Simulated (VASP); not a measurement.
# Cu2Rh15Au3 in VASP: single point with PBEsol

Aim: the single point of Cu2Rh15Au3 with PBEsol.

Program: VASP 6.6.1. These are calculated values, not measurements. Logs are shortened: lines on timing, memory, paths and dates and some standing lists are left out, and cuts for length are marked.

## 1. The cell of the first run

The typed cell holds 20 atoms: a = 7.131 Å, b = 7.175 Å, c = 7.120 Å, α = 107.08°, β = 106.24°, γ = 115.35°.

## 2. Single point, PBEsol

The input, INCAR:

```
  PREC = Accurate
  ENCUT = 600
  EDIFF = 1E-6
  ISMEAR = 0
  SIGMA = 0.1
  LREAL = F
  LASPH = T
  NELM = 120
  ALGO = Normal
  ISIF = 2
  LWAVE = F
  LCHARG = T
  GGA = PS
  LELF = T
  LVHAR = T
  NBANDS = 156
  ISYM = 0
  GGA_COMPAT = F
```

The input, KPOINTS:

```
Automatic mesh
0
Gamma
  2 2 2
  0.5 0.5 0.5
```

The input, POSCAR:

```
Cu2Rh15Au3
1.0
   -5.7289687406      3.8043209496      1.8859586964
    5.7522345537      3.8456203673     -1.8987600926
   -1.9310891564     -3.8211860646     -5.6884445878
Cu Rh Au
2 15 3
Direct
    0.5493894044      0.8528180443      0.8955401424
    0.8520814673      0.9481963111      0.3056491630
    0.0436131358      0.3436790277      0.8994752168
    0.0941541617      0.7021285283      0.7943837900
    0.1504340373      0.0459475456      0.7036582750
    0.2510204050      0.7550722309      0.4975565538
    0.5971284829      0.1981613903      0.7952001486
    0.6522997271      0.5451077805      0.6990677558
    0.7007248211      0.9005070986      0.6006020602
    0.3072973153      0.0988857170      0.4068185769
    0.3578491667      0.4573539352      0.3017373745
    0.7491606900      0.2559142079      0.5021504119
    0.8043323792      0.6028611516      0.4060072823
    0.4564399583      0.1578671912      0.1008883148
    0.5040754498      0.4902122003      0.0029686972
    0.8973823542      0.3108026053      0.1982411247
    0.9450351794      0.6431641795      0.1003276711
    0.2007266434      0.4005070749      0.6005994653
    0.4106977697      0.8029588877      0.1903376887
   -0.0092291695      0.9980711774      1.0108647274
```

Potentials or basis: VASP PAW PBE potentials, release 64 (Cu, Rh_pv, Au).

The run is started by

```console
cat potpaw_PBE.64/Cu/POTCAR potpaw_PBE.64/Rh_pv/POTCAR potpaw_PBE.64/Au/POTCAR > POTCAR
mpirun -np 1 vasp_std > vasp.out
```

OUTCAR:

```text
PREC = Accurate
   ENCUT = 600
   EDIFF = 1E-6
   ISMEAR = 0
   LREAL = F
   LASPH = T
   NELM = 120
   ISIF = 2
   GGA = PS
   ISYM = 0

 ion  position               nearest neighbor table
   1  0.549  0.853  0.896-  19 2.61  20 2.63   9 2.66   7 2.69   6 2.69  14 2.70  18 2.70   4 2.73
                            16 2.73   8 2.74   2 2.77  15 2.84
   2  0.852  0.948  0.306-  20 2.61  19 2.63   9 2.66  13 2.69   5 2.69  17 2.70  18 2.70  10 2.73
                            15 2.73  12 2.74   1 2.77  16 2.84
   3  0.044  0.344  0.899-  16 2.64   9 2.66   7 2.67  17 2.68  12 2.70   5 2.71  11 2.71  18 2.72
                            20 2.73  19 2.75  15 2.77   4 2.79
   4  0.094  0.702  0.794-  13 2.61   5 2.63   8 2.64  12 2.67   6 2.70  18 2.72  19 2.72   1 2.73
                            20 2.74  17 2.74  14 2.75   3 2.79
   5  0.150  0.046  0.704-   4 2.63  13 2.66   6 2.66  14 2.67  15 2.68   7 2.68   2 2.69   9 2.70
                            10 2.70   3 2.71  18 2.76  20 2.77
   6  0.251  0.755  0.498-  10 2.63   7 2.66   5 2.66  17 2.67  16 2.68  13 2.68   1 2.69   9 2.70
                             4 2.70  11 2.71  18 2.76  19 2.77
   7  0.597  0.198  0.795-  10 2.61  15 2.63   6 2.66  12 2.66   8 2.67   3 2.67  14 2.68  16 2.68
                            17 2.68   5 2.68   9 2.69   1 2.69
   8  0.652  0.545  0.699-  12 2.61   4 2.64  13 2.66  10 2.67   7 2.67  17 2.69  11 2.70  20 2.71
                            15 2.72  18 2.72   1 2.74   9 2.75
   9  0.701  0.901  0.601-   1 2.66   2 2.66  11 2.66   3 2.66   7 2.69  13 2.69   6 2.70   5 2.70
[... 9 lines left out ...]
  14  0.456  0.158  0.101-  15 2.59  16 2.64   5 2.67   7 2.68  13 2.68  11 2.68  12 2.69   1 2.70
                            19 2.71  10 2.74   4 2.75  20 2.81
  15  0.504  0.490  0.003-  14 2.59   7 2.63  17 2.64  11 2.64   5 2.68  13 2.68  19 2.70   8 2.72
                             2 2.73  18 2.75   3 2.77   1 2.84
  16  0.897  0.311  0.198-  17 2.59  13 2.63  14 2.64   3 2.64   6 2.68   7 2.68  20 2.70  12 2.72
                             1 2.73  18 2.75  11 2.77   2 2.84
  17  0.945  0.643  0.100-  16 2.59  15 2.64   6 2.67  13 2.68   7 2.68   3 2.68   8 2.69   2 2.70
                            20 2.71   4 2.74  10 2.75  19 2.81
  18  0.201  0.401  0.601-   2 2.70   1 2.70  12 2.72   8 2.72  11 2.72   3 2.72  10 2.72   4 2.72
                            16 2.75  15 2.75   6 2.76   5 2.76
  19  0.411  0.803  0.190-   1 2.61   2 2.63  15 2.70  14 2.71  12 2.71   4 2.72  11 2.73   9 2.73
                            10 2.74   3 2.75   6 2.77  17 2.81
  20  0.991  0.998  0.011-   2 2.61   1 2.63  16 2.70  17 2.71   8 2.71  10 2.72   3 2.73   9 2.73
                             4 2.74  11 2.75   5 2.77  14 2.81

IMPORTANT INFORMATION: All symmetrisations will be switched off!
NOSYMM: (Re-)initialisation of all symmetry stuff for point group C_1.

----------------------------------------------------------------------------------------

                                     Primitive cell

  volume of cell :     277.8742

  direct lattice vectors                    reciprocal lattice vectors
[... 118 lines left out ...]
   EFERMI_NEDOS =   21; number of points for ismear=-14 and -15
   IALGO  =     38    algorithm
   IMIX   =      4    mixing-type and parameters
     AMIX     =   0.40;   BMIX     =  1.00
     AMIX_MAG =   1.60;   BMIX_MAG =  1.00
  volume/ion in A,a.u.               =      13.89        93.76
  Fermi-wavevector in a.u.,A,eV,Ry     =   1.641263  3.101537 36.650604  2.693743
  Thomas-Fermi vector in A             =   2.731763
   LORBIT       =      0    0 simple, 1 ext, 2 COOP (PROOUT), +10 PAW based schemes
   GGA     = PS    functional components
   LHFCALC =     F    Hartree Fock is set to
   AEXX    =    0.0000 exact exchange contribution
   IVDW    =     0    specifies the selected vdW correction
   LEPSILON=     F    determine dielectric tensor
   LRPA    =     F    only Hartree local field effects (RPA)
 non-spin polarized calculation
 Gauss-broadening in eV      SIGMA  =   0.10
  energy-cutoff  :      600.00
  volume of cell :      277.87
 maximum number of plane-waves:      9281
 NGX is ok and might be reduce to    60

 number of electron     280.0000013 magnetization

 Free energy of the ion-electron system (eV)
  ---------------------------------------------------
  ext. energy  EPLUGINS =         0.00000000
  ---------------------------------------------------
  free energy    TOTEN  =      -140.21658271 eV

  energy without entropy =     -140.04416417  energy(sigma->0) =     -140.13037344

 E-fermi :  11.0569     XC(G=0): -13.9343

 val. band max:       11.0502329256   @ k =  -0.2500  -0.2500   0.2500
 cond. band min:      11.0666357047   @ k =   0.2500   0.2500   0.2500
 fundamental gap:      0.0164027791
 Fermi energy:        11.0569273437

 k-point     1 :       0.2500    0.2500    0.2500
  band No.  band energies     occupation
      1     -35.8273      2.00000
      2     -35.8208      2.00000
      3     -35.7914      2.00000
      4     -35.7856      2.00000
      5     -35.7737      2.00000
      6     -35.7358      2.00000
[... 609 lines left out ...]
    151      11.8321      0.00000
    152      12.1743      0.00000
 [bands above 152 left out]

------------------------ aborting loop because EDIFF is reached ----------------------------------------

  FORCE on cell =-STRESS in cart. coord.  units (eV):
  Direction    XX          YY          ZZ          XY          YZ          ZX
  --------------------------------------------------------------------------------------
  -------------------------------------------------------------------------------------
  Total       -0.2798708     -0.2980592     -0.2223246     -0.0275116     -0.0444981      0.0295101
  in kB       -1.6136893     -1.7185607     -1.2818876     -0.1586276     -0.2565686      0.1701505
  external PRESSURE =      -1.5380458 kB  Pullay stress =       0.0000000 kB

 VOLUME and BASIS-vectors are now :
 -----------------------------------------------------------------------------
  energy-cutoff  :      600.00
  volume of cell :      277.87
      direct lattice vectors                 reciprocal lattice vectors
    -5.728968741  3.804320950  1.885958696    -0.104835628  0.130951147 -0.052376665
     5.752234554  3.845620367 -1.898760093     0.051944624  0.130385902 -0.105220062
    -1.931089156 -3.821186065 -5.688444588    -0.052096147 -0.000106021 -0.158038381

 POSITION                                       TOTAL-FORCE (eV/Angst)
 -----------------------------------------------------------------------------------
      0.02881      1.94764     -5.67740         0.007760     -0.004262      0.009161
     -0.01754      5.72005     -1.93208        -0.007281      0.003594     -0.009862
     -0.00990     -1.94948     -5.68693        -0.017334      0.007804      0.005941
      1.96538      0.02282     -5.67441         0.002123     -0.006487      0.002942
     -1.95636     -1.93981     -3.80625        -0.009322      0.003001     -0.013023
      1.94444      1.95743     -3.79061         0.009400     -0.002340      0.013508
[... 12 lines left out ...]
      1.89837      3.92299     -1.83279         0.004857     -0.004989     -0.012772
      0.04406      7.56590     -0.08835        -0.005168      0.004950      0.012603
 -----------------------------------------------------------------------------------
    total drift:                                0.000027     -0.000018      0.000122

  FREE ENERGIE OF THE ION-ELECTRON SYSTEM (eV)
  ---------------------------------------------------
  free  energy   TOTEN  =      -140.2165827136 eV

  energy  without entropy=     -140.0441641673  energy(sigma->0) =     -140.13037344
```

OSZICAR:

```text
N       E                     dE             d eps       ncg     rms          rms(c)
DAV:   1     0.470393067583E+04    0.47039E+04   -0.16728E+05  1256   0.248E+03
DAV:   2     0.325450720555E+03   -0.43785E+04   -0.42998E+04  1272   0.754E+02
DAV:   3    -0.100539940125E+03   -0.42599E+03   -0.38486E+03  1264   0.216E+02
[... 20 lines left out ...]
DAV:  24    -0.140216599822E+03   -0.23654E-05   -0.11479E-05  1288   0.419E-02    0.326E-02
DAV:  25    -0.140216590000E+03    0.98217E-05   -0.10119E-05  1360   0.553E-02    0.215E-02
DAV:  26    -0.140216585125E+03    0.48747E-05   -0.43838E-06  1064   0.361E-02    0.134E-02
DAV:  27    -0.140216582711E+03    0.24148E-05   -0.59094E-06  1256   0.337E-02    0.503E-03
DAV:  28    -0.140216582714E+03   -0.30341E-08   -0.27235E-06   912   0.943E-03
   1 F= -.14021658E+03 E0= -.14013037E+03  d E =-.172419E+00
```

Run time: 18 min. Hardware: 1 thread of Oxide Virtual Turin-like, shared host; peak memory 0.54 GiB.

Results:

```yaml
Free_energy: -140.2166 eV
Pressure: -0.2 GPa
Largest_force: 0.020 eV/Å
Band_gap_on_the_k_mesh: zero (bands 140 and 141 overlap by 0.11 eV)
```

Forces in eV/Å, atoms in the order of the input:
```
Cu   0.008 -0.004  0.009
Cu  -0.007  0.004 -0.010
Rh  -0.017  0.008  0.006
Rh   0.002 -0.006  0.003
Rh  -0.009  0.003 -0.013
Rh   0.009 -0.002  0.014
Rh   0.011  0.007 -0.009
Rh  -0.003  0.003  0.002
Rh   0.000  0.000  0.000
Rh  -0.002  0.007 -0.003
Rh   0.017 -0.008 -0.006
Rh   0.003 -0.003 -0.002
Rh  -0.011 -0.007  0.008
Rh  -0.005 -0.009  0.000
Rh  -0.002 -0.005  0.002
Rh   0.002  0.005 -0.002
Rh   0.005  0.008  0.001
Au   0.000  0.000  0.000
Au   0.005 -0.005 -0.013
Au  -0.005  0.005  0.013
```

Levels at points of the mesh, in eV from the Fermi level:
```tsv
k point	band 136	band 137	band 138	band 139	band 140	band 141	band 142	band 143	band 144	band 145
(0.25, 0.25, 0.25)	-0.33	-0.25	-0.20	-0.12	-0.11	-0.03	0.01	0.11	0.15	0.22
```

Caveat: the k points lie up to 0.55 Å⁻¹ apart; the PAW data sets were made with another functional, which shifts forces and pressure a little; spin-orbit coupling is left out, which moves the levels of the heavy elements.
